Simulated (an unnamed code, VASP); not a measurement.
**LiPS3: VASP beside the unnamed code**

```
Li P S
1.0
     5.61263   -3.53482   -0.01641
     5.61263    3.53482   -0.01641
    -3.84891    0.00000    5.36540
Li P S
2 2 6
Direct
  0.75798 0.24202 0.00000
  0.24202 0.75798 0.00000
  0.15188 0.15188 0.57681
  0.84812 0.84812 0.42319
  0.22037 0.77963 0.50000
  0.77963 0.22037 0.50000
  0.19429 0.19429 0.32220
  0.80571 0.80571 0.67780
  0.31988 0.31988 0.93412
  0.68012 0.68012 0.06588
```

Alike in both runs: task single point; functional PBE0; k mesh 2 × 2 × 4; occupations fermi-dirac, width 0.02 eV; no spin polarisation.

|  | VASP | unnamed code |
| --- | --- | --- |
| version | VASP 6.6.1 | unnamed code |
| potentials or method | VASP PAW PBE potentials, release 64 (Li_sv, P, S) | PAW plane waves |
| plane-wave cutoff (eV) | 520 | 420 |
| valence electrons in the cell | 52 | 52 |

The unnamed code gave:

| Quantity | Value |
| --- | --- |
| gap on the k mesh at the Fermi level (eV) | 3.61 |
| rms of the force components (eV/Å) | 0.125 |

Task: What did VASP give for the same quantities?

Result: gap on the k mesh at the Fermi level (eV): 3.63; rms of the force components (eV/Å): 0.169.

Atom by atom the forces differ by 0.058 eV/Å (rms over components). With one functional, cell and mesh, what is left measures potentials, basis and numerics. The unnamed code's warnings: stress exchange threshold loose, stress scf threshold loose.

The k mesh is coarse, so the values compare programs but aren't converged. Noted on VASP's run: the cutoff is under 1.25 times that of the potentials, so the pressure is a little rough.

Cost of the runs:

|  | VASP | unnamed code |
| --- | --- | --- |
| wall time | not given | 64 s |
| run on | 1 core | 4 threads |
| processor | AMD EPYC 9R45 (Zen 5) | Arm Neoverse V1 |
| launch command | `mpirun -np 1 vasp_std > vasp.out` | `dft run input.yaml --threads 4 --pin off --max-ram 10240MiB --backend cpu --events-out ev --progress --plain --runs-dir out` |

Each time is that of a single run on a host shared with other jobs, which can slow it. A run may also have computed things that aren't shown. The unnamed code was a development build.
